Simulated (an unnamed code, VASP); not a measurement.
ZnS: VASP beside the unnamed code

```
Zn S
1.0
     3.92640    0.00000    0.15244
    -1.96320    3.26204   -0.07622
     0.24936    0.00000    6.16094
Zn S
2 2
Direct
  0.30741 0.63963 0.99013
  0.66778 0.36037 0.49013
  0.34556 0.66632 0.39487
  0.67924 0.33368 0.89487
```

Alike in both runs: task single point; functional PBE; k mesh 9 × 9 × 6; occupations gaussian, width 0.02 eV; no spin polarisation.

|  | VASP | unnamed code |
| --- | --- | --- |
| version | VASP 6.6.1 | unnamed code |
| potentials or method | VASP PAW PBE potentials, release 64 (Zn, S) | scalar-relativistic, plane waves, PAW |
| plane-wave cutoff (eV) | 520 | 420 |
| valence electrons in the cell | 36 | 36 |

```tsv
	VASP	unnamed code	unnamed code less VASP
gap on the k mesh at the Fermi level (eV)	1.99	1.98	-0.006
least direct gap on the mesh (eV)	1.99	1.98	-0.006
pressure (GPa)	2.4	2.2	-0.16
traceless stress, the component that is largest in VASP (GPa)	-1.72	-1.66	+0.064
rms of the force components (eV/Å)	0.526	0.523	-0.0035
```

Atom by atom the forces differ by 0.004 eV/Å (rms over components). With one functional, cell and mesh, what is left measures potentials, basis and numerics.

Cost of the runs:

- unnamed code: 24 s of wall time on 1 thread (processor not recorded), started by `dft run input.yaml --threads 1 --pin off --max-ram 1331MiB --backend cpu --events-out ev --progress --plain --runs-dir out`.

Each run was timed once on a shared host, so it is rough. A run may also have computed things that aren't shown. The unnamed code was a development build.
